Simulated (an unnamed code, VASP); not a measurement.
**Y: VASP beside the unnamed code**

INCAR

```
PREC = Accurate
ENCUT = 520
EDIFF = 1E-7
ISMEAR = 1
SIGMA = 0.2
LREAL = F
LASPH = T
NELM = 100
ALGO = Normal
ISIF = 2
LWAVE = F
LCHARG = T
GGA = CA
LELF = T
LVHAR = T
NBANDS = 18
```

Contents of KPOINTS:

```
Automatic mesh
0
Gamma
  10 10 6
```

The input POSCAR:

```
Y
1.0
    3.5392700426      0.0000000000      0.0000000000
   -1.7696350213      3.0650977678      0.0000000000
    0.0000000000      0.0000000000      5.5248319794
Y
2
Direct
    0.3333333333      0.6666666667      0.2500000000
    0.6666666667      0.3333333333      0.7500000000
```

Input for the unnamed code:

```yaml
crystal:
  lattice:
    - [3.5392700426, 0.0, 0.0]
    - [-1.7696350213, 3.0650977678, 0.0]
    - [0.0, 0.0, 5.5248319794]
  atoms:
    - { symbol: "Y", position: [0.3333333333, 0.6666666667, 0.25] }
    - { symbol: "Y", position: [0.6666666667, 0.3333333333, 0.75] }
hamiltonian:
  xc: lda
  pseudopotentials:
    kind: paw
    paw:
      "Y": "pseudopotentials/Y.paw"
basis:
  ecutwfc: 420
  fft_grid_basis: typed
kpoints:
  mp_grid: { grid: [10, 10, 6], shift: [0, 0, 0] }
magnetization:
  spin_polarized: false
scf:
  occupations: { method: cold, width: 0.2 }
  lower_state_search: "off"
output:
  stress: true
  write_density: true
  write_potential: true
  elf: true
  volumetric_format: npy
```

Alike in both runs: task single point; functional LDA; k mesh 10 × 10 × 6; no spin polarisation.

|  | VASP | unnamed code |
| --- | --- | --- |
| version | VASP 6.6.1 | unnamed code |
| potentials or method | VASP PAW LDA potentials, release 64 (Y_sv) | plane waves (420 eV) with PAW, scalar-relativistic |
| plane-wave cutoff (eV) | 520 | 420 |
| occupations | methfessel-paxton of order 1, width 0.2 eV | cold, width 0.2 eV |
| valence electrons in the cell | 22 | 22 |

```csv
,VASP,unnamed code,unnamed code less VASP
pressure (GPa),-0.2,-0.1,+0.06
"traceless stress, the component that is largest in VASP (GPa)",-0.28,-0.23,+0.050
```

The unnamed code warns that its potentials were made for another functional, while VASP's fit it. LDA's correlation is that of Perdew and Zunger in VASP and of Perdew and Wang (1992) in the unnamed code.

Time and hardware:

- unnamed code: 1.8 s of wall time on 2 threads of an Intel Xeon Platinum 8259CL (Skylake/Cascade Lake), started by `dft run input.yaml --threads 2 --pin off --max-ram 5120MiB --backend cpu --events-out ev --progress --plain --runs-dir out`.

Each run was timed once on a host shared with other jobs, which can slow it. A time includes anything else that the run computed. The unnamed code was a development build.
